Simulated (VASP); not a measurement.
Wanted: the native input for a VASP 6.6.1 run.

| Property | Result |
| --- | --- |
| Task | single point |
| Functional | PBEsol |
| Potentials or basis | VASP PAW PBE potentials, release 64 (Mo_sv, N) |
| Cutoff | 520 eV |
| k mesh | 9 × 9 × 1 |
| Occupations | gaussian, width 0.1 eV |
| Spin | no spin polarisation |
| Dipole correction | yes |
| Further INCAR settings | ALGO = Normal; EDIFF = 1e-06; NBANDS = 38 |

The structure of Mo4N lies in POSCAR:

```
Mo4N
1.0
    3.1294301619      0.0000000000      0.0000000000
    0.0000000000      3.1294301619      0.0000000000
    0.0000000000      0.0000000000     20.0433475232
Mo N
4 1
Direct
    0.5000000000      0.5000000000      0.1995674622
    0.0000000000      0.0000000000      0.2776340167
    0.5000000000      0.5000000000      0.3579998484
    0.0000000000      0.0000000000      0.4262435461
    0.2500000000      0.2500000000      0.4917678413
```

These files were run (other wordings do the same):

INCAR

```
SYSTEM = Mo4N
PREC = Accurate
ENCUT = 520
EDIFF = 1E-6
ISMEAR = 0
SIGMA = 0.1
LREAL = .FALSE.
LASPH = .TRUE.
NELM = 80
ALGO = Normal
ISIF = 2
LWAVE = .FALSE.
LCHARG = .TRUE.
LDIPOL = .TRUE.
IDIPOL = 3
DIPOL = 0.5 0.5 0.351
GGA = PS
LELF = .TRUE.
LVHAR = .TRUE.
LVACPOTAV = .TRUE.
NBANDS = 38
```

KPOINTS

```
regular mesh
0
G
  9 9 1
  0 0 0
```

Potentials or basis: VASP PAW PBE potentials, release 64 (Mo_sv, N).

Launch:

```console
$ cat potpaw_PBE.64/Mo_sv/POTCAR potpaw_PBE.64/N/POTCAR > POTCAR
$ mpirun -np 1 vasp_std > vasp.out
```

It gave:

| Item | Value |
| --- | --- |
| Largest force | 2.667 eV/Å |
| Band gap on the k mesh | zero (an odd number of electrons rules out a gap without spin polarisation) |

Caveat: the PAW data sets were made with another functional, which shifts forces and pressure a little.

It took 5.2 min on 1 thread of AMD EPYC 7R13, with other jobs on the host, peak memory 0.36 GiB.
